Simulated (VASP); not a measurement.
# La3Zr (Pm-3m) in VASP: single point with PBE

Aim: the single point of La3Zr with PBE.

All numbers are computed with VASP 6.6.1; they aren't measurements. Logs are shortened: lines on timing, memory, paths and dates and some standing lists are left out, and cuts for length are marked.

## (1) The cell of the first run

The structure is cubic, space group Pm-3m (No. 221). The conventional cell has a = 4.536 Å, b = 4.536 Å, c = 4.536 Å, α = 90.00°, β = 90.00°, γ = 90.00°. La (site symmetry 4/mmm) has 8 La at 3.21 Å and 4 Zr at 3.21 Å within 4.2 Å. Within 4.2 Å of Zr (site symmetry m-3m) lie 12 La at 3.21 Å.

## (2) Single point, PBE

Contents of INCAR:

```
PREC = Accurate
ENCUT = 500
EDIFF = 1E-6
ISMEAR = -1
SIGMA = 0.15
LREAL = F
LASPH = T
NELM = 200
ALGO = Normal
ISIF = 2
LWAVE = F
LCHARG = F
GGA = PE
NBANDS = 30
GGA_COMPAT = F
LMAXMIX = 6
```

Contents of KPOINTS:

```
regular mesh
0
Gamma
  5 5 5
```

Contents of POSCAR:

```
La3Zr
1.0
    4.5355958190      0.0000000000      0.0000000000
    0.0000000000      4.5355958190      0.0000000000
    0.0000000000      0.0000000000      4.5355958190
La Zr
3 1
Direct
    0.0000000000      0.5000000000      0.5000000000
    0.5000000000      0.0000000000      0.5000000000
    0.5000000000      0.5000000000      0.0000000000
    0.0000000000      0.0000000000      0.0000000000
```

Potentials or basis: VASP PAW PBE potentials, release 64 (La, Zr_sv).

Command:

```
> cat potpaw_PBE.64/La/POTCAR potpaw_PBE.64/Zr_sv/POTCAR > POTCAR
> mpirun -np 1 vasp_std > vasp.out
```

OUTCAR:

```text
PREC = Accurate
   ENCUT = 500
   EDIFF = 1E-6
   ISMEAR = -1
   LREAL = F
   LASPH = T
   NELM = 200
   ISIF = 2
   GGA = PE

 ion  position               nearest neighbor table
   1  0.000  0.500  0.500-   2 3.21   3 3.21   4 3.21   3 3.21   4 3.21   2 3.21   4 3.21   4 3.21
                             2 3.21   3 3.21   3 3.21   2 3.21
   2  0.500  0.000  0.500-   1 3.21   3 3.21   4 3.21   3 3.21   4 3.21   1 3.21   3 3.21   3 3.21
                             1 3.21   4 3.21   4 3.21   1 3.21
   3  0.500  0.500  0.000-   1 3.21   2 3.21   4 3.21   1 3.21   2 3.21   2 3.21   4 3.21   2 3.21
                             1 3.21   4 3.21   1 3.21   4 3.21
   4  0.000  0.000  0.000-   1 3.21   2 3.21   3 3.21   1 3.21   2 3.21   1 3.21   3 3.21   1 3.21
                             2 3.21   3 3.21   2 3.21   3 3.21

  LATTYP: Found a simple cubic cell.
 ALAT       =     4.5355958190

  Lattice vectors:

 A1 = (   4.5355958190,   0.0000000000,   0.0000000000)
 A2 = (   0.0000000000,   4.5355958190,   0.0000000000)
 A3 = (   0.0000000000,   0.0000000000,   4.5355958190)

Analysis of symmetry for initial positions (statically):
=====================================================================
 Subroutine PRICEL returns:
 Original cell was already a primitive cell.

 Routine SETGRP: Setting up the symmetry group for a
 simple cubic supercell.

 Subroutine GETGRP returns: Found 48 space group operations
 (whereof 48 operations were pure point group operations)
 out of a pool of 48 trial point group operations.

The static configuration has the point symmetry O_h .

Analysis of symmetry for dynamics (positions and initial velocities):
=====================================================================
 Subroutine PRICEL returns:
 Original cell was already a primitive cell.

 Routine SETGRP: Setting up the symmetry group for a
 simple cubic supercell.

 Subroutine GETGRP returns: Found 48 space group operations
 (whereof 48 operations were pure point group operations)
 out of a pool of 48 trial point group operations.

The dynamic configuration has the point symmetry O_h .

 Subroutine INISYM returns: Found 48 space group operations
 (whereof 48 operations are pure point group operations),
 and found     1 'primitive' translations

----------------------------------------------------------------------------------------

                                     Primitive cell

  volume of cell :      93.3046
[... 77 lines left out ...]
   NELM   =    200;   NELMIN=  2; NELMDL= -5     # of ELM steps
   EDIFF  = 0.1E-05   stopping-criterion for ELM
   LREAL  =      F    real-space projection
   EDIFFG = 0.1E-04   stopping-criterion for IOM
   NSW    =      0    number of steps for IOM
   IBRION =     -1    ionic relax: 0-MD 1-quasi-New 2-CG
   NFREE  =      0    steps in history (QN), initial steepest desc. (CG)
   ISIF   =      2    stress and relaxation
   ISYM   =      2    0-nonsym 1-usesym 2-fastsym
   POTIM  = 0.5000    time-step for ionic-motion
   TEBEG  =    0.0;   TEEND  =   0.0 temperature during run
   PSTRESS=    0.0 pullay stress
   NELECT =      45.0000    total number of electrons
   NUPDOWN=      -1.0000    fix difference up-down
   EMIN   =  10.00;   EMAX   =-10.00  energy-range for DOS
   EFERMI =   0.00;   METHOD = LEGACY
   ISMEAR =    -1;   SIGMA  =   0.15  broadening in eV -4-tet -1-fermi 0-gaus
   EFERMI_NEDOS =   21; number of points for ismear=-14 and -15
   IALGO  =     38    algorithm
   IMIX   =      4    mixing-type and parameters
     AMIX     =   0.40;   BMIX     =  1.00
     AMIX_MAG =   1.60;   BMIX_MAG =  1.00
  volume/ion in A,a.u.               =      23.33       157.41
  Fermi-wavevector in a.u.,A,eV,Ry     =   1.283841  2.426108 22.425780  1.648248
  Thomas-Fermi vector in A             =   2.416070
   LORBIT       =      0    0 simple, 1 ext, 2 COOP (PROOUT), +10 PAW based schemes
   GGA     = PE    functional components
   LHFCALC =     F    Hartree Fock is set to
   AEXX    =    0.0000 exact exchange contribution
   IVDW    =     0    specifies the selected vdW correction
   LEPSILON=     F    determine dielectric tensor
   LRPA    =     F    only Hartree local field effects (RPA)
 non-spin polarized calculation
  energy-cutoff  :      500.00
  volume of cell :       93.30
 maximum number of plane-waves:      2393
 NGX is ok and might be reduce to    36

 number of electron      44.9999997 magnetization

 Free energy of the ion-electron system (eV)
  ---------------------------------------------------
  ext. energy  EPLUGINS =         0.00000000
  ---------------------------------------------------
  free energy    TOTEN  =       -20.95727486 eV

  energy without entropy =      -20.60236865  energy(sigma->0) =      -20.77982175

 E-fermi :  12.2373     XC(G=0): -11.4925

 val. band max:       12.2167830477   @ k =   0.4000   0.4000   0.2000
 cond. band min:      12.2380572350   @ k =   0.4000   0.4000   0.0000
 fundamental gap:      0.0212741873
 Fermi energy:        12.2372785112

 k-point     1 :       0.0000    0.0000    0.0000
  band No.  band energies     occupation
      1     -36.2578      2.00000
      2     -20.3239      2.00000
      3     -19.2745      2.00000
      4     -19.2745      2.00000
      5     -14.4286      2.00000
      6     -14.4286      2.00000
[... 319 lines left out ...]
     29      14.1199      0.00001
     30      14.4381      0.00000

------------------------ aborting loop because EDIFF is reached ----------------------------------------

  FORCE on cell =-STRESS in cart. coord.  units (eV):
  Direction    XX          YY          ZZ          XY          YZ          ZX
  --------------------------------------------------------------------------------------
  -------------------------------------------------------------------------------------
  Total       11.7260883     11.7260883     11.7260883     -0.0000000     -0.0000000     -0.0000000
  in kB      201.3542053    201.3542053    201.3542053     -0.0000000     -0.0000000     -0.0000000
  external PRESSURE =     201.3542053 kB  Pullay stress =       0.0000000 kB

 VOLUME and BASIS-vectors are now :
 -----------------------------------------------------------------------------
  energy-cutoff  :      500.00
  volume of cell :       93.30
      direct lattice vectors                 reciprocal lattice vectors
     4.535595819  0.000000000  0.000000000     0.220478200  0.000000000  0.000000000
     0.000000000  4.535595819  0.000000000     0.000000000  0.220478200  0.000000000
     0.000000000  0.000000000  4.535595819     0.000000000  0.000000000  0.220478200

 POSITION                                       TOTAL-FORCE (eV/Angst)
 -----------------------------------------------------------------------------------
      0.00000      2.26780      2.26780         0.000000      0.000000      0.000000
      2.26780      0.00000      2.26780         0.000000      0.000000      0.000000
      2.26780      2.26780      0.00000         0.000000      0.000000      0.000000
      0.00000      0.00000      0.00000         0.000000      0.000000      0.000000
 -----------------------------------------------------------------------------------
    total drift:                               -0.000000      0.000000      0.000000

  FREE ENERGIE OF THE ION-ELECTRON SYSTEM (eV)
  ---------------------------------------------------
  free  energy   TOTEN  =       -20.9572748575 eV

  energy  without entropy=      -20.6023686459  energy(sigma->0) =      -20.77982175
```

stdout:

```text
POSCAR found type information on POSCAR LaZr
 POSCAR found :  2 types and       4 ions
 scaLAPACK will be used
 LDA part: xc-table for (Slater+PW92), standard interpolation
 POSCAR, INCAR and KPOINTS ok, starting setup
 FFT: planning ... GRIDC
 FFT: planning ... GRID_SOFT
 FFT: planning ... GRID
 WAVECAR not read
 entering main loop
```

Run time: 71 s. Hardware: 1 thread of Intel Xeon 8481C, shared host; peak memory 0.22 GiB.

What came out:

| Quantity | Value |
| --- | --- |
| Free energy | -20.9573 eV |
| Pressure | 20.1 GPa |
| Band gap on the k mesh | zero (an odd number of electrons rules out a gap without spin polarisation) |

Caveat: the cell stands under pressure; spin-orbit coupling is left out, which moves the levels of the heavy elements.

The gap in the log of VASP goes by the Fermi energy; the results here count the filled bands.